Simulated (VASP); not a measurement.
# Te2Mo in VASP: settings compared

Aim: see how the results for Te2Mo move with the level of theory and the settings. Levels: PBE, r2SCAN. Tasks: single point.

Program: VASP 6.6.1. These are calculated values, not measurements. Logs are shortened: lines on timing, memory, paths and dates and some standing lists are left out, and cuts for length are marked.

## 1. The cell of the first run

The cell holds a slab with vacuum, 3 atoms: a = 3.561 Å, b = 3.561 Å, c = 31.534 Å, α = 90.00°, β = 90.00°, γ = 120.00°.

## 2. Single point, PBE

Input file INCAR:

```
ALGO = Normal
DIPOL = 0.5 0.5 0.285
EDIFF = 1E-6
ENCUT = 520
GGA = PE
IDIPOL = 3
ISIF = 2
ISMEAR = 0
LASPH = T
LCHARG = F
LDIPOL = T
LREAL = F
LWAVE = F
NBANDS = 20
NELM = 60
PREC = Accurate
SIGMA = 0.01
```

Input file KPOINTS:

```
k-points
0
Gamma
  12 12 1
```

Input file POSCAR:

```
Te2Mo
1.0
    3.5613614659      0.0000000000      0.0000000000
   -1.7806807330      3.0842295016      0.0000000000
    0.0000000000      0.0000000000     31.5341825584
Mo Te
1 2
Direct
    0.3333333333      0.6666666667      0.2854045759
    0.6666666667      0.3333333333      0.3421377291
    0.6666666667      0.3333333333      0.2286714228
```

Potentials or basis: VASP PAW PBE potentials, release 64 (Mo_sv, Te).

The run is started by

```console
$ cat potpaw_PBE.64/Mo_sv/POTCAR potpaw_PBE.64/Te/POTCAR > POTCAR
$ mpirun -np 1 vasp_std > vasp.out
```

OUTCAR:

```text
EDIFF = 1E-6
   ENCUT = 520
   GGA = PE
   ISIF = 2
   ISMEAR = 0
   LASPH = T
   LREAL = F
   NELM = 60
   PREC = Accurate

 ion  position               nearest neighbor table
   1  0.333  0.667  0.285-   3 2.73   3 2.73   3 2.73   2 2.73   2 2.73   2 2.73
   2  0.667  0.333  0.342-   1 2.73   1 2.73   1 2.73   3 3.58
   3  0.667  0.333  0.229-   1 2.73   1 2.73   1 2.73   2 3.58

  LATTYP: Found a hexagonal cell.
 ALAT       =     3.5613614659
 C/A-ratio  =     8.8545301735

  Lattice vectors:

 A1 = (   3.5613614659,   0.0000000000,   0.0000000000)
 A2 = (  -1.7806807330,   3.0842295016,   0.0000000000)
 A3 = (   0.0000000000,   0.0000000000,  31.5341825584)

Analysis of symmetry for initial positions (statically):
=====================================================================
 Subroutine PRICEL returns:
 Original cell was already a primitive cell.

 Routine SETGRP: Setting up the symmetry group for a
 hexagonal supercell.

 Subroutine GETGRP returns: Found 12 space group operations
 (whereof  6 operations were pure point group operations)
 out of a pool of 24 trial point group operations.

The static configuration has the point symmetry C_3v.
 The point group associated with its full space group is D_3h.

Analysis of symmetry for dynamics (positions and initial velocities):
=====================================================================
 Subroutine PRICEL returns:
 Original cell was already a primitive cell.

 Routine SETGRP: Setting up the symmetry group for a
 hexagonal supercell.

 Subroutine GETGRP returns: Found 12 space group operations
 (whereof  6 operations were pure point group operations)
 out of a pool of 24 trial point group operations.

The dynamic configuration has the point symmetry C_3v.
 The point group associated with its full space group is D_3h.

 Subroutine INISYM returns: Found 12 space group operations
 (whereof  6 operations are pure point group operations),
 and found     1 'primitive' translations

----------------------------------------------------------------------------------------

                                     Primitive cell

  volume of cell :     346.3732

  direct lattice vectors                    reciprocal lattice vectors
     3.561361466  0.000000000  0.000000000     0.280791492  0.162115044  0.000000000
    -1.780680733  3.084229502  0.000000000     0.000000000  0.324230087  0.000000000
     0.000000000  0.000000000 31.534182558     0.000000000  0.000000000  0.031711620

  length of vectors
     3.561361466  3.561361466 31.534182558     0.324230087  0.324230087  0.031711620

  position of ions in fractional coordinates (direct lattice)
     0.333333333  0.666666667  0.285404576
     0.666666667  0.333333333  0.342137729
     0.666666667  0.333333333  0.228671423

  ion indices of the primitive-cell ions
   primitive index   ion index
                 1           1
                 2           2
                 3           3

----------------------------------------------------------------------------------------

 KPOINTS: k-points

Automatic generation of k-mesh.
 Grid dimensions read from file:
 generate k-points for:   12   12    1

 Generating k-lattice:

  Cartesian coordinates                     Fractional coordinates (reciprocal lattice)
     0.023399291  0.013509587  0.000000000     0.083333333  0.000000000  0.000000000
     0.000000000  0.027019174  0.000000000     0.000000000  0.083333333  0.000000000
     0.000000000  0.000000000  0.031711620     0.000000000  0.000000000  1.000000000

  Length of vectors
     0.027019174  0.027019174  0.031711620

  Shift w.r.t. Gamma in fractional coordinates (k-lattice)
     0.000000000  0.000000000  0.000000000

 Subroutine IBZKPT returns following result:
 ===========================================

 Found     19 irreducible k-points:

 Following reciprocal coordinates:
            Coordinates               Weight
  0.000000  0.000000  0.000000      1.000000
  0.083333  0.000000  0.000000      6.000000
  0.166667 -0.000000  0.000000      6.000000
  0.250000  0.000000  0.000000      6.000000
  0.333333 -0.000000  0.000000      6.000000
  0.416667  0.000000  0.000000      6.000000
[... 11 lines left out ...]
  0.333333  0.250000  0.000000     12.000000
  0.333333  0.333333  0.000000      2.000000
   k-points           NKPTS =     19   k-points in BZ     NKDIM =     19   number of bands    NBANDS=     20
   number of dos      NEDOS =    301   number of ions     NIONS =      3
   total plane-waves  NPLWV = 188160
   dimension x,y,z NGX =    28 NGY =   28 NGZ =  240
   dimension x,y,z NGXF=    56 NGYF=   56 NGZF=  480
   ions per type =               1   2
   NGX,Y,Z   is equivalent  to a cutoff of  13.07, 13.07, 12.65 a.u.
   NGXF,Y,Z  is equivalent  to a cutoff of  26.14, 26.14, 25.31 a.u.
 SYSTEM =  unknown system
   PREC   = accura    normal or accurate (medium, high low for compatibility)
   ISTART =      0    job   : 0-new  1-cont  2-samecut
   ICHARG =      2    charge: 1-file 2-atom 10-const
   ISPIN  =      1    spin polarized calculation?
   LNONCOLLINEAR =      F non collinear calculations
   LSORBIT =      F    spin-orbit coupling
   LASPH  =      T    aspherical Exc in radial PAW
   ENCUT  =  520.0 eV  38.22 Ry    6.18 a.u.   6.62  6.62 58.63*2*pi/ulx,y,z
   NELM   =     60;   NELMIN=  2; NELMDL= -5     # of ELM steps
   EDIFF  = 0.1E-05   stopping-criterion for ELM
   LREAL  =      F    real-space projection
   EDIFFG = 0.1E-04   stopping-criterion for IOM
   NSW    =      0    number of steps for IOM
   IBRION =     -1    ionic relax: 0-MD 1-quasi-New 2-CG
   NFREE  =      0    steps in history (QN), initial steepest desc. (CG)
   ISIF   =      2    stress and relaxation
   ISYM   =      2    0-nonsym 1-usesym 2-fastsym
   POTIM  = 0.5000    time-step for ionic-motion
   TEBEG  =    0.0;   TEEND  =   0.0 temperature during run
   PSTRESS=    0.0 pullay stress
   NELECT =      26.0000    total number of electrons
   NUPDOWN=      -1.0000    fix difference up-down
   EMIN   =  10.00;   EMAX   =-10.00  energy-range for DOS
   EFERMI =   0.00;   METHOD = LEGACY
   ISMEAR =     0;   SIGMA  =   0.01  broadening in eV -4-tet -1-fermi 0-gaus
   EFERMI_NEDOS =   21; number of points for ismear=-14 and -15
   IALGO  =     38    algorithm
   IMIX   =      4    mixing-type and parameters
     AMIX     =   0.40;   BMIX     =  1.00
     AMIX_MAG =   1.60;   BMIX_MAG =  1.00
  volume/ion in A,a.u.               =     115.46       779.15
  Fermi-wavevector in a.u.,A,eV,Ry     =   0.690586  1.305019  6.488743  0.476909
  Thomas-Fermi vector in A             =   1.771996
   LORBIT       =      0    0 simple, 1 ext, 2 COOP (PROOUT), +10 PAW based schemes
   GGA     = PE    functional components
   LHFCALC =     F    Hartree Fock is set to
   AEXX    =    0.0000 exact exchange contribution
   IVDW    =     0    specifies the selected vdW correction
   LEPSILON=     F    determine dielectric tensor
   LRPA    =     F    only Hartree local field effects (RPA)
 non-spin polarized calculation
 Gauss-broadening in eV      SIGMA  =   0.01
  energy-cutoff  :      520.00
  volume of cell :      346.37
 maximum number of plane-waves:      9441
 NGX is ok and might be reduce to    28
   NGX = 13   NGY = 13   NGZ =117

 dipolmoment           0.000000      0.000000     -0.000012 electrons x Angstroem

 number of electron      26.0000001 magnetization

 dipolmoment           0.000000      0.000000      0.000007 electrons x Angstroem

 Free energy of the ion-electron system (eV)
  ---------------------------------------------------
  ext. energy  EPLUGINS =         0.00000000
  ---------------------------------------------------
  free energy    TOTEN  =       -18.02008180 eV

  energy without entropy =      -18.02008180  energy(sigma->0) =      -18.02008180

 E-fermi :  -2.0266     XC(G=0):  -2.6664

 val. band max:       -2.1347649334   @ k =   0.3333   0.3333   0.0000
 cond. band min:      -1.0895090194   @ k =   0.3333   0.3333   0.0000
 fundamental gap:      1.0452559141
 Fermi energy:        -2.0265637883

 k-point     1 :       0.0000    0.0000    0.0000
  band No.  band energies     occupation
      1     -62.8009      2.00000
      2     -36.9448      2.00000
      3     -36.8525      2.00000
      4     -36.8525      2.00000
      5     -14.6671      2.00000
      6     -13.6821      2.00000
[... 12 lines left out ...]
     19       2.3794      0.00000
     20       2.8215      0.00000

 k-point     2 :       0.0833    0.0000    0.0000
  band No.  band energies     occupation
      1     -62.8004      2.00000
      2     -36.9431      2.00000
      3     -36.8602      2.00000
      4     -36.8543      2.00000
      5     -14.5740      2.00000
      6     -13.6186      2.00000
[... 12 lines left out ...]
     19       2.4945      0.00000
     20       2.9365      0.00000

 k-point     3 :       0.1667   -0.0000    0.0000
  band No.  band energies     occupation
      1     -62.7988      2.00000
      2     -36.9384      2.00000
      3     -36.8812      2.00000
      4     -36.8592      2.00000
      5     -14.3040      2.00000
      6     -13.4346      2.00000
[... 12 lines left out ...]
     19       2.8263      0.00000
     20       3.2645      0.00000

 k-point     4 :       0.2500    0.0000    0.0000
  band No.  band energies     occupation
      1     -62.7968      2.00000
      2     -36.9321      2.00000
      3     -36.9098      2.00000
      4     -36.8658      2.00000
      5     -13.8883      2.00000
      6     -13.1535      2.00000
[... 314 lines left out ...]
 k-point    18 :       0.3333    0.2500    0.0000
  band No.  band energies     occupation
      1     -62.7919      2.00000
      2     -36.9472      2.00000
      3     -36.9170      2.00000
      4     -36.9114      2.00000
      5     -12.5612      2.00000
      6     -12.2726      2.00000
[... 12 lines left out ...]
     19       3.8211      0.00000
     20       5.0046      0.00000

 k-point    19 :       0.3333    0.3333    0.0000
  band No.  band energies     occupation
      1     -62.7916      2.00000
      2     -36.9395      2.00000
      3     -36.9238      2.00000
      4     -36.9161      2.00000
      5     -12.4705      2.00000
      6     -12.2099      2.00000
[... 12 lines left out ...]
     19       3.0701      0.00000
     20       5.2364      0.00000

------------------------ aborting loop because EDIFF is reached ----------------------------------------

 vacuum level on the upper side and lower side of the slab       (xc-potential included)        -0.006        -0.006

  FORCE on cell =-STRESS in cart. coord.  units (eV):
  Direction    XX          YY          ZZ          XY          YZ          ZX
  --------------------------------------------------------------------------------------
  -------------------------------------------------------------------------------------
  Total        0.1640423      0.1640423      0.8430950     -0.0000000     -0.0000000      0.0000000
  in kB        0.7587909      0.7587909      3.8998039     -0.0000000     -0.0000000      0.0000000
  external PRESSURE =       1.8057952 kB  Pullay stress =       0.0000000 kB

 VOLUME and BASIS-vectors are now :
 -----------------------------------------------------------------------------
  energy-cutoff  :      520.00
  volume of cell :      346.37
      direct lattice vectors                 reciprocal lattice vectors
     3.561361466  0.000000000  0.000000000     0.280791492  0.162115044  0.000000000
    -1.780680733  3.084229502  0.000000000     0.000000000  0.324230087  0.000000000
     0.000000000  0.000000000 31.534182558     0.000000000  0.000000000  0.031711620

 POSITION                                       TOTAL-FORCE (eV/Angst)
 -----------------------------------------------------------------------------------
     -0.00000      2.05615      9.00000        -0.000000      0.000000      0.000000
      1.78068      1.02808     10.78903         0.000000     -0.000000      0.238733
      1.78068      1.02808      7.21097         0.000000     -0.000000     -0.238733
 -----------------------------------------------------------------------------------
    total drift:                                0.000000     -0.000000      0.000095

  FREE ENERGIE OF THE ION-ELECTRON SYSTEM (eV)
  ---------------------------------------------------
  free  energy   TOTEN  =       -18.0200817984 eV

  energy  without entropy=      -18.0200817984  energy(sigma->0) =      -18.02008180

 vacuum level on the upper side and lower side of the slab         2.784         2.783
```

It took 4.5 min on 1 thread of Intel Xeon Platinum 8259CL at 2.50GHz (Skylake/Cascade Lake), shared host; peak memory 0.52 GiB.

What came out:

| Quantity | Value |
| --- | --- |
| Free energy | -18.0201 eV |
| Largest force | 0.239 eV/Å |
| Band gap on the k mesh | 1.05 eV, direct |

Forces on the atoms (eV/Å):
```
Mo   0.000  0.000  0.000
Te   0.000  0.000  0.239
Te   0.000  0.000 -0.239
```

Caveat: spin-orbit coupling is left out, which moves the levels of the heavy elements.

## 3. Single point, r2SCAN

POSCAR is that of step 2.

Input file INCAR.step1:

```
SYSTEM = Te2Mo
ALGO = Normal
DIPOL = 0.5 0.5 0.285
EDIFF = 1E-4
ENCUT = 520
GGA = PE
IDIPOL = 3
ISMEAR = 0
LASPH = .True.
LCHARG = .False.
LDIPOL = .True.
LREAL = .False.
LWAVE = .True.
NBANDS = 20
NELM = 60
PREC = Accurate
SIGMA = 0.01
```

Input file INCAR.step2:

```
SYSTEM = Te2Mo
ALGO = Normal
DIPOL = 0.5 0.5 0.285
EDIFF = 1E-6
ENCUT = 520
IDIPOL = 3
ISIF = 2
ISMEAR = 0
ISTART = 1
LASPH = .True.
LCHARG = .False.
LDIPOL = .True.
LMIXTAU = .True.
LREAL = .False.
LWAVE = .False.
METAGGA = R2SCAN
NBANDS = 20
NELM = 60
PREC = Accurate
SIGMA = 0.01
```

Input file KPOINTS:

```
k-points
0
Gamma
  12 12 1
  0 0 0
```

Potentials or basis: VASP PAW PBE potentials, release 64 (Mo_sv, Te).

The run is started by

```console
$ cat potpaw_PBE.64/Mo_sv/POTCAR potpaw_PBE.64/Te/POTCAR > POTCAR
$ cp INCAR.step1 INCAR
$ mpirun -np 1 vasp_std > vasp.out
$ cp INCAR.step2 INCAR
$ mpirun -np 1 vasp_std > vasp.out
```

Run time: 21 min. Hardware: 1 thread of Intel Xeon Platinum 8259CL at 2.50GHz (Skylake/Cascade Lake), shared host; peak memory 0.55 GiB.

The run converged. Its results:

* Free energy: -77.7708 eV
* Largest force: 0.026 eV/Å
* Band gap on the k mesh: 1.12 eV, direct

Forces in eV/Å, atoms in the order of the input:
```
Mo   0.000  0.000  0.000
Te   0.000  0.000  0.026
Te   0.000  0.000 -0.026
```

Levels at points of the mesh, in eV from the valence-band top:
```tsv
k point	band 10	band 11	band 12	band 13	band 14	band 15	band 16	band 17
(0.00, 0.00, 0.00)	-1.75	-1.02	-1.02	-0.40	3.17	3.17	3.48	3.48
(0.50, 0.00, 0.00)	-2.49	-1.70	-0.75	-0.47	1.46	1.85	3.55	3.86
```

Caveat: the PAW data sets were made with another functional, which shifts forces and pressure a little; spin-orbit coupling is left out, which moves the levels of the heavy elements.
